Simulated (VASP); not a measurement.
# Ga7As: single point with PBE

Crystal: Ga7As.

```
Ga As
1.0
     0.00000    4.48967    4.48967
     4.48967    0.00000    4.48967
     4.48967    4.48967    0.00000
Ga As
7 1
Direct
  0.21848 0.78152 0.78152
  0.78152 0.21848 0.21848
  0.78152 0.21848 0.78152
  0.21848 0.78152 0.21848
  0.78152 0.78152 0.21848
  0.21848 0.21848 0.78152
  0.50000 0.50000 0.50000
  0.25000 0.25000 0.25000
```

The cell was generated, and may not be a known phase.

| Quantity | Value |
| --- | --- |
| Program | VASP 6.6.1 |
| Task | single point |
| Functional | PBE |
| Potentials or basis | VASP PAW PBE potentials, release 64 (Ga_d, As) |
| Cutoff | 500 eV |
| k mesh | 3 × 3 × 3 |
| Occupations | gaussian, width 0.2 eV |
| Spin | no spin polarisation |

| Item | Value |
| --- | --- |
| Pressure | 0.5 GPa |
| Band gap on the k mesh | zero (bands 48 and 49 overlap by 2.34 eV) |

Forces on the atoms (eV/Å):
```
Ga  -0.002  0.000  0.000
Ga   0.002  0.000  0.000
Ga   0.000 -0.002  0.000
Ga   0.000  0.002  0.000
Ga   0.000  0.000 -0.002
Ga   0.000  0.000  0.002
Ga   0.000  0.000  0.000
As   0.000  0.000  0.000
```

Levels at points of the mesh, in eV from the Fermi level:
| k point | band 46 | band 47 | band 48 | band 49 | band 50 | band 51 |
| --- | --- | --- | --- | --- | --- | --- |
| (0.00, 0.00, 0.00) | -2.99 | -2.24 | -2.24 | -2.24 | 1.47 | 2.45 |

It took 67 s on 1 thread of Intel Xeon 8481C (shared host), peak memory 0.33 GiB.

Caveat: the k points lie up to 0.40 Å⁻¹ apart, too coarse for converged energies and pressures of a metal.
